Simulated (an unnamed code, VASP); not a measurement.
One calculation of CuO, two programs

Contents of INCAR:

```
SYSTEM = CuO
AGGAC    = 1.0          
AGGAX    = 1.0          
ALDAC    = 0.0          
ALDAX    = 1.0          
ALGO     = Normal         ! electronic algorithm
EDIFF    = 1E-6           ! SCF threshold, eV
ENCUT    = 820            ! plane-wave cutoff, eV
GGA      = B5             ! functional
GGA_COMPAT= .False.      
ISIF     = 2              ! what is computed and relaxed
ISMEAR   = -1             ! smearing method
LASPH    = .True.         ! aspherical terms in the spheres
LCHARG   = .False.        ! write CHGCAR
LREAL    = .False.        ! projectors in reciprocal space
LWAVE    = .False.        ! write WAVECAR
NBANDS   = 20             ! bands
NELM     = 120            ! most SCF steps
PREC     = Accurate       ! precision mode
SIGMA    = 0.05           ! smearing width, eV
```

KPOINTS

```
k-points
0
Gamma
  11 11 11
  0 0 0
```

The input POSCAR:

```
CuO
1.0
    0.0000000000      2.1305773621      2.1305773621
    2.1305773621      0.0000000000      2.1305773621
    2.1305773621      2.1305773621      0.0000000000
Cu O
1 1
Direct
    0.0294977200      0.0281008700      0.9080259900
    0.4705022800      0.4718991300      0.5919740100
```

File input.yaml:

```yaml
crystal:
  lattice:
    - [0.0, 2.1305773621, 2.1305773621]
    - [2.1305773621, 0.0, 2.1305773621]
    - [2.1305773621, 2.1305773621, 0.0]
  atoms:
    - { symbol: Cu, position: [0.02949772, 0.02810087, 0.90802599] }
    - { symbol: O, position: [0.47050228, 0.47189913, 0.59197401] }
hamiltonian:
  xc: blyp
  pseudopotentials: { kind: paw }
kpoints:
  mp_grid: { grid: [11, 11, 11] }
scf:
  occupations: { method: fermi_dirac, width: 0.05 }
output:
  forces: true
  stress: true
  eigenvalues: true
  write_density: true
  write_potential: true
  elf: true
  volumetric_format: npy
```

Alike in both runs: task single point; functional BLYP; k mesh 11 × 11 × 11; occupations fermi-dirac, width 0.05 eV; no spin polarisation.

|  | VASP | unnamed code |
| --- | --- | --- |
| version | VASP 6.6.1 | unnamed code |
| potentials or method | VASP PAW PBE potentials, release 64 (Cu_sv_GW, O) | unnamed-code PAW |
| plane-wave cutoff (eV) | 820 | 420 |
| valence electrons in the cell | 25 | 25 |

VASP gave:

```
gap on the k mesh at the Fermi level (eV)                     : none
pressure (GPa)                                                : 21.4
traceless stress, the component that is largest in VASP (GPa) : -4.03
rms of the force components (eV/Å)                            : 0.538
```

**Question.** Estimate the unnamed code's values.

**Answer.** gap on the k mesh at the Fermi level (eV): none; pressure (GPa): 21.3; traceless stress, the component that is largest in VASP (GPa): -3.81; rms of the force components (eV/Å): 0.496.

VASP's potentials were made for PBE, not for BLYP. Atom by atom the forces differ by 0.042 eV/Å (rms over components). A gap of «none» marks a metal or a gap that the smearing closes.

How long it took:

- unnamed code: 19 s of wall time on 2 threads of an Arm Neoverse V1, started by `dft run input.yaml --threads 2 --pin off --max-ram 5632MiB --backend cpu --events-out ev --progress --plain --runs-dir out`.

Each time is that of a single run on a shared host, so it is rough. A time includes anything else that the run computed. The unnamed code was a development build. These times show the scale of the cost.
